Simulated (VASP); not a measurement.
# Al2Ru in VASP: single point with PBEsol

Aim: the single point of Al2Ru with PBEsol.

Everything below comes from runs of VASP 6.6.1. Logs are shortened: lines on timing, memory, paths and dates and some standing lists are left out, and cuts for length are marked.

## (1) The cell of the first run

The typed cell holds 12 atoms: a = 5.928 Å, b = 4.976 Å, c = 9.257 Å, α = 76.12°, β = 54.58°, γ = 49.30°.

## (2) Single point, PBEsol

The input, INCAR:

```
  PREC = Accurate
  ENCUT = 520
  EDIFF = 1E-6
  ISMEAR = -1
  SIGMA = 0.05
  LREAL = False
  LASPH = True
  NELM = 100
  ALGO = Normal
  ISIF = 2
  LWAVE = False
  LCHARG = False
  GGA = PS
  NBANDS = 52
```

The input, KPOINTS:

```
Automatic mesh
0
Gamma
  6 6 2
```

The input, POSCAR:

```
Al2Ru
1.0
   -0.0004000405      3.9876208717      4.3858679985
    2.3506323949     -0.0000623388      4.3857081102
    4.7003469527      7.9743370706      0.0003791792
Al Ru
8 4
Direct
    0.0897069148      0.3961119854      0.0366993625
    0.4318829243      0.0539257294      0.2077966892
    0.1819382334      0.8039385405      0.0827728101
    0.8397480579      0.1461057174      0.4116814937
    0.0897103378      0.3961162591      0.5366953227
    0.4318933284      0.0538978379      0.7077930562
    0.1819604477      0.8039273514      0.5827571263
    0.8397418522      0.1461158021      0.9116788651
    0.7608305245      0.7250450577      0.3722246856
    0.5108255422      0.4749754080      0.2472388446
    0.7608409900      0.7250378004      0.8722149382
    0.5108345527      0.4749618770      0.7472378604
```

Potentials or basis: VASP PAW PBE potentials, release 64 (Al, Ru_pv).

Command:

```sh
> cat potpaw_PBE.64/Al/POTCAR potpaw_PBE.64/Ru_pv/POTCAR > POTCAR
> mpirun -np 1 vasp_std > vasp.out
```

OUTCAR:

```text
PREC = Accurate
   ENCUT = 520
   EDIFF = 1E-6
   ISMEAR = -1
   LREAL = False
   LASPH = True
   NELM = 100
   ISIF = 2
   GGA = PS

 ion  position               nearest neighbor table
   1  0.090  0.396  0.037-  12 2.57  10 2.57   3 2.59   3 2.59  11 2.62   6 2.67   2 2.67   9 2.72
                            11 2.72   2 2.73   4 3.19   8 3.19   8 3.19   8 3.19
   2  0.432  0.054  0.208-  10 2.57  10 2.57   4 2.59   8 2.59   9 2.62   5 2.67   1 2.67  11 2.72
                             9 2.72   1 2.73   7 3.19   3 3.19   3 3.19   3 3.19
   3  0.182  0.804  0.083-   9 2.57  11 2.57   1 2.59   1 2.59  10 2.62   4 2.67   8 2.67  12 2.72
                            10 2.72   8 2.73   6 3.19   2 3.19   2 3.19   2 3.19
   4  0.840  0.146  0.412-   9 2.57   9 2.57   2 2.59   6 2.59  10 2.62   3 2.67   7 2.67  12 2.72
                            10 2.72   7 2.73   1 3.19   5 3.19   5 3.19   5 3.19
   5  0.090  0.396  0.537-  10 2.57  12 2.57   7 2.59   7 2.59   9 2.62   2 2.67   6 2.67  11 2.72
                             9 2.72   6 2.73   8 3.19   4 3.19   4 3.19   4 3.19
   6  0.432  0.054  0.708-  12 2.57  12 2.57   8 2.59   4 2.59  11 2.62   1 2.67   5 2.67   9 2.72
                            11 2.72   5 2.73   3 3.19   7 3.19   7 3.19   7 3.19
   7  0.182  0.804  0.583-  11 2.57   9 2.57   5 2.59   5 2.59  12 2.62   8 2.67   4 2.67  10 2.72
                            12 2.72   4 2.73   2 3.19   6 3.19   6 3.19   6 3.19
   8  0.840  0.146  0.912-  11 2.57  11 2.57   6 2.59   2 2.59  12 2.62   7 2.67   3 2.67  10 2.72
                            12 2.72   3 2.73   5 3.19   1 3.19   1 3.19   1 3.19
   9  0.761  0.725  0.372-   3 2.57   4 2.57   7 2.57   4 2.57   2 2.62   5 2.62   1 2.72   6 2.72
                             2 2.72   5 2.72  10 3.19  12 3.19  10 3.19  10 3.19
  10  0.511  0.475  0.247-   5 2.57   2 2.57   1 2.57   2 2.57   4 2.62   3 2.62   7 2.72   8 2.72
                             3 2.72   4 2.72   9 3.19  11 3.19   9 3.19   9 3.19
  11  0.761  0.725  0.872-   7 2.57   8 2.57   3 2.57   8 2.57   6 2.62   1 2.62   5 2.72   2 2.72
                             6 2.72   1 2.72  12 3.19  10 3.19  12 3.19  12 3.19
  12  0.511  0.475  0.747-   1 2.57   6 2.57   6 2.57   5 2.57   8 2.62   7 2.62   4 2.72   3 2.72
                             7 2.72   8 2.72  11 3.19   9 3.19  11 3.19  11 3.19

  Warning from LATTYP: Got some problem with cell dimensions!
  Tried to take original basis but could not verify dimensions!
  LATTYP: Found a triclinic cell.
 ALAT       =     4.6291436492
 B/A-ratio  =     1.2805054314
 C/A-ratio  =     2.0311341778
 COS(alpha) =     0.0001364598
 COS(beta)  =     0.5079706225
 COS(gamma) =     0.5795576019

  Lattice vectors:

 A1 = (   2.3510324354,  -3.9876832105,  -0.0001598883)
 A2 = (   0.0004000405,  -3.9876208717,  -4.3858679985)
 A3 = (   9.4024118235,  -0.0010293504,   0.0000594026)

Analysis of symmetry for initial positions (statically):
=====================================================================
 Subroutine PRICEL returns:
 Original cell was already a primitive cell.

[... 163 lines left out ...]
  Fermi-wavevector in a.u.,A,eV,Ry     =   1.287601  2.433214 22.557336  1.657917
  Thomas-Fermi vector in A             =   2.419606
   LORBIT       =      0    0 simple, 1 ext, 2 COOP (PROOUT), +10 PAW based schemes
   GGA     = PS    functional components
   LHFCALC =     F    Hartree Fock is set to
   AEXX    =    0.0000 exact exchange contribution
   IVDW    =     0    specifies the selected vdW correction
   LEPSILON=     F    determine dielectric tensor
   LRPA    =     F    only Hartree local field effects (RPA)
 non-spin polarized calculation
  energy-cutoff  :      520.00
  volume of cell :      164.43
 maximum number of plane-waves:      4449
 NGX is ok and might be reduce to    48
   NGX = 23   NGY = 19   NGZ = 35

 number of electron      79.9999999 magnetization

 Free energy of the ion-electron system (eV)
  ---------------------------------------------------
  ext. energy  EPLUGINS =         0.00000000
  ---------------------------------------------------
  free energy    TOTEN  =       -81.66148571 eV

  energy without entropy =      -81.65833614  energy(sigma->0) =      -81.65991093

 E-fermi :  10.6613     XC(G=0): -12.0200

 val. band max:       10.6394963173   @ k =   0.0000   0.0000   0.0000
 cond. band min:      10.7586721119   @ k =   0.0000   0.3333   0.5000
 fundamental gap:      0.1191757945
 Fermi energy:        10.6612847054

 k-point     1 :       0.0000    0.0000    0.0000
  band No.  band energies     occupation
      1     -32.0384      2.00000
      2     -32.0248      2.00000
      3     -31.9852      2.00000
      4     -31.9530      2.00000
      5     -31.9514      2.00000
      6     -31.9363      2.00000
[... 1309 lines left out ...]
     51      14.8516      0.00000
     52      14.8517      0.00000

 [... further k-points ...]

------------------------ aborting loop because EDIFF is reached ----------------------------------------

  FORCE on cell =-STRESS in cart. coord.  units (eV):
  Direction    XX          YY          ZZ          XY          YZ          ZX
  --------------------------------------------------------------------------------------
  -------------------------------------------------------------------------------------
  Total        0.1033554      0.1054397      0.1387225     -0.0001604     -0.0061546     -0.0032861
  in kB        1.0071022      1.0274118      1.3517217     -0.0015626     -0.0599712     -0.0320201
  external PRESSURE =       1.1287452 kB  Pullay stress =       0.0000000 kB

 VOLUME and BASIS-vectors are now :
 -----------------------------------------------------------------------------
  energy-cutoff  :      520.00
  volume of cell :      164.43
      direct lattice vectors                 reciprocal lattice vectors
    -0.000400041  3.987620872  4.385867999    -0.212698376  0.125366275  0.114002915
     2.350632395 -0.000062339  4.385708110     0.212696934 -0.125376268  0.114011208
     4.700346953  7.974337071  0.000379179     0.106362916  0.062711045 -0.057007033

 POSITION                                       TOTAL-FORCE (eV/Angst)
 -----------------------------------------------------------------------------------
      1.10358      0.65035      2.13069        -0.000159     -0.000408      0.000178
      1.10330      3.37922      2.13076        -0.000564     -0.000048     -0.000548
      2.27875      1.38551      4.32383        -0.000805     -0.000255      0.000183
      2.27815      6.63147      4.32396         0.000160      0.000002      0.000466
      3.45374      4.63750      2.13091         0.000303      0.000342     -0.000478
      3.45339      7.36640      2.13088         0.000461      0.000042      0.000077
      4.62883      5.37264      4.32407         0.000586      0.000300     -0.000532
      4.62834     10.61860      4.32416        -0.000381     -0.000083      0.000252
      3.45360      6.00210      6.51688        -0.000869     -0.000155      0.001616
      2.27840      4.00851      4.32361         0.000509      0.000126     -0.001138
      5.80371      9.98924      6.51708        -0.000039      0.000368      0.001434
      4.62853      7.99571      4.32378         0.000798     -0.000232     -0.001510
 -----------------------------------------------------------------------------------
    total drift:                                0.000051      0.000092     -0.000054

  FREE ENERGIE OF THE ION-ELECTRON SYSTEM (eV)
  ---------------------------------------------------
  free  energy   TOTEN  =       -81.6614857069 eV

  energy  without entropy=      -81.6583361438  energy(sigma->0) =      -81.65991093
```

Wall time 6.2 min (1 thread of Intel Xeon Platinum 8488C (Sapphire Rapids), shared host); peak memory 0.5 GiB.

What came out:

```
Free energy : -81.6615 eV
Pressure    : 0.1 GPa
```

Caveat: the PAW data sets were made with another functional, which shifts forces and pressure a little.
